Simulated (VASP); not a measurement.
BeS, 2 atoms in the cell. It takes space group Imm2 (No. 44, orthorhombic). Conventional cell: a = 3.400 Å, b = 3.486 Å, c = 4.869 Å, α = 90.00°, β = 90.00°, γ = 90.00°. Be (site symmetry mm2) has 4 S at 2.10 to 2.12 Å within 2.8 Å. S (site symmetry mm2) has 4 Be at 2.10 to 2.12 Å within 2.8 Å.  This cell differs from its parent crystal: shear xy strain +2.5%.

- Program: VASP 6.6.1
- Task: single point
- Functional: r2SCAN
- Potentials or basis: VASP PAW PBE potentials, release 64 (Be, S)
- Cutoff: 520 eV
- k mesh: 10 × 10 × 10
- Occupations: gaussian, width 0.01 eV
- Spin: no spin polarisation
- Dipole correction: no
- Further INCAR settings: ALGO = Normal; EDIFF = 1e-06; NBANDS = 11

Potentials or basis: VASP PAW PBE potentials, release 64 (Be, S).

Command:

```bash
$ cat potpaw_PBE.64/Be/POTCAR potpaw_PBE.64/S/POTCAR > POTCAR
$ cp INCAR.step1 INCAR
$ mpirun -np 1 vasp_std > vasp.out
$ cp INCAR.step2 INCAR
$ mpirun -np 1 vasp_std > vasp.out
```

Hardware: 1 thread of Intel(R) Xeon(R) 6975P-C (Granite Rapids) (shared host).

**Question.** Estimate the wall time of this run.

**Answer.** It took 120 s on 1 thread of Intel(R) Xeon(R) 6975P-C (Granite Rapids), on a shared host, peak memory 0.18 GiB. Counts: k points 171.
